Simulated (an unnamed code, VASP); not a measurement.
One calculation of B6N, two programs

```
CELL_PARAMETERS angstrom
-2.44995 2.44995 2.44995
2.44995 -2.44995 2.44995
2.44995 2.44995 -2.44995
ATOMIC_POSITIONS crystal
B 0.00000 0.34151 0.34151
B 0.00000 0.65849 0.65849
B 0.34151 0.00000 0.34151
B 0.65849 0.00000 0.65849
B 0.34151 0.34151 0.00000
B 0.65849 0.65849 0.00000
N 0.00000 0.00000 0.00000
```

Change from the starting cell: species swapped into the RhF6 type (Im-3m, No. 229).

Alike in both runs: functional PBE; k mesh 4 × 4 × 4; occupations gaussian, width 0.2 eV; no spin polarisation.

The unnamed code relaxed the structure, and its values are those at the end. VASP's run is a single point on that final structure, the one shown.

|  | VASP | unnamed code |
| --- | --- | --- |
| version | VASP 6.6.1 | unnamed code |
| potentials or method | VASP PAW PBE potentials, release 64 (B, N), cutoff 600 eV | scalar-relativistic, plane waves, PAW |
| valence electrons in the cell | 23 | 23 |

The unnamed code gave:

| Item | Value |
| --- | --- |
| gap on the k mesh at the Fermi level (eV) | none |
| pressure (GPa) | -0.4 |
| rms of the force components (eV/Å) | 0.014 |

Question: What did VASP give for the same quantities?

Answer: gap on the k mesh at the Fermi level (eV): none; pressure (GPa): -0.6; rms of the force components (eV/Å): 0.010.

A gap of «none» marks a metal or a gap that the smearing closes. The functional is the same, so the differences come from potentials, cutoffs and numerics.

The k mesh is coarse, so the values compare programs but aren't converged.

Run times:

|  | unnamed code | VASP |
| --- | --- | --- |
| wall time | 27 s | not given |
| run on | 1 thread | 1 core |
| processor | Intel Xeon at 2.5 GHz (Skylake/Cascade Lake) | Intel Xeon 8259CL |
| launch command | `dft run input.yaml --threads 1 --pin off --max-ram 2560MiB --backend cpu --events-out ev --progress --plain --runs-dir out` | `mpirun -np 1 vasp_std > vasp.out` |

Each time is that of a single run on a host shared with other jobs, which can slow it. The unnamed code's time covers its whole relaxation, of 9 steps. The unnamed code was a development build.
